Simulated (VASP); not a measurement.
Set up this calculation in VASP 6.6.1, as the native input.

```
Task                   : single point
Functional             : LDA
Potentials or basis    : VASP PAW LDA potentials, release 64 (Ba_sv, Ti_sv, O_h)
Cutoff                 : 1340 eV
k mesh                 : 6 × 6 × 6
Occupations            : fermi-dirac, width 0.02 eV
Spin                   : no spin polarisation
Dipole correction      : no
Further INCAR settings : ALGO = Normal; EDIFF = 1e-06; NBANDS = 28
```

The structure of BaTiO3 lies in POSCAR:

```
BaTiO3
1.0
    4.0060000000      0.0000000000      0.0000000000
    0.0000000000      4.0060000000      0.0000000000
    0.0000000000      0.0000000000      4.1061500000
Ba Ti O
1 1 3
Direct
    0.5000000000      0.5000000000      0.5000000000
    0.0000000000      0.0000000000      0.0000000000
    0.5000000000      0.0000000000      0.0000000000
    0.0000000000      0.5000000000      0.0000000000
    0.0000000000      0.0000000000      0.5000000000
```

The input as run:

INCAR

```
SYSTEM = BaTiO3
PREC     = Accurate       ! precision mode
ENCUT    = 1340           ! plane-wave cutoff, eV
EDIFF    = 1E-6           ! SCF threshold, eV
ISMEAR   = -1             ! smearing method
SIGMA    = 0.02           ! smearing width, eV
LREAL    = .False.        ! projectors in reciprocal space
LASPH    = .True.         ! aspherical terms in the spheres
NELM     = 120            ! most SCF steps
ALGO     = Normal         ! electronic algorithm
ISIF     = 2              ! what is computed and relaxed
LWAVE    = .False.        ! write WAVECAR
LCHARG   = .False.        ! write CHGCAR
NBANDS   = 28             ! bands
GGA_COMPAT= .False.
```

KPOINTS

```
Automatic mesh
0
Gamma
  6 6 6
  0 0 0
```

Potentials or basis: VASP PAW LDA potentials, release 64 (Ba_sv, Ti_sv, O_h).

Command:

```console
$ cat potpaw_LDA.64/Ba_sv/POTCAR potpaw_LDA.64/Ti_sv/POTCAR potpaw_LDA.64/O_h/POTCAR > POTCAR
$ mpirun -np 1 vasp_std > vasp.out
```

It gave:

- Pressure: -11.0 GPa
- Band gap on the k mesh: 1.56 eV (least direct gap 1.75 eV)

Caveat: the cell stands under tension; spin-orbit coupling is left out, which moves the levels of the heavy elements.

Run time: 3 min on 1 thread of Intel(R) Xeon(R) Platinum 8488C (Sapphire Rapids), with other jobs on the host, peak memory 0.5 GiB.
